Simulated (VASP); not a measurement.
Input of a VASP 6.6.1 run:

INCAR

```
  PREC = Accurate
  ENCUT = 600
  EDIFF = 1E-6
  ISMEAR = 0
  SIGMA = 0.05
  LREAL = F
  LASPH = T
  NELM = 200
  ALGO = Normal
  ISIF = 2
  LWAVE = F
  LCHARG = T
  ISPIN = 2
  MAGMOM = 3.86 0.21
  LORBIT = 11
  LMAXMIX = 4
  LDAU = T
  LDAUTYPE = 2
  LDAUL = 2 -1
  LDAUU = 4 0
  LDAUJ = 0 0
  LDAUPRINT = 1
  GGA = RP
  IVDW = 13
  LELF = T
  LVHAR = T
  NBANDS = 18
  GGA_COMPAT = F
```

Contents of KPOINTS:

```
Automatic mesh
0
Gamma
  10 10 10
```

POSCAR

```
FeO
1.0
    0.0000000000      2.1758326352      2.1758326352
    2.1758326352      0.0000000000      2.1758326352
    2.1758326352      2.1758326352      0.0000000000
Fe O
1 1
Direct
    0.0000000000      0.0000000000      0.0000000000
    0.5000000000      0.5000000000      0.5000000000
```

Potentials or basis: VASP PAW PBE potentials, release 64 (Fe, O).

Command:

```console
$ cat potpaw_PBE.64/Fe/POTCAR potpaw_PBE.64/O/POTCAR > POTCAR
$ mpirun -np 1 vasp_std > vasp.out
```

(1) Estimate the band gap on the k mesh.

(2) What does it give for the pressure?

(3) Predict the net moment.

## Answers

(1) zero (filled and empty bands overlap).

(2) -8.5 GPa.

(3) 4.00 μB per cell.

Caveat: the cell stands under tension; the PAW data sets were made with another functional, which shifts forces and pressure a little; a cell with one magnetic atom can't hold antiferromagnetic order, which such compounds often take.

The RPBE+D4+U single point behind this (2 atoms in its input) took 69 s of wall time on one MPI rank of Intel Xeon 8481C. The host was shared with other jobs.
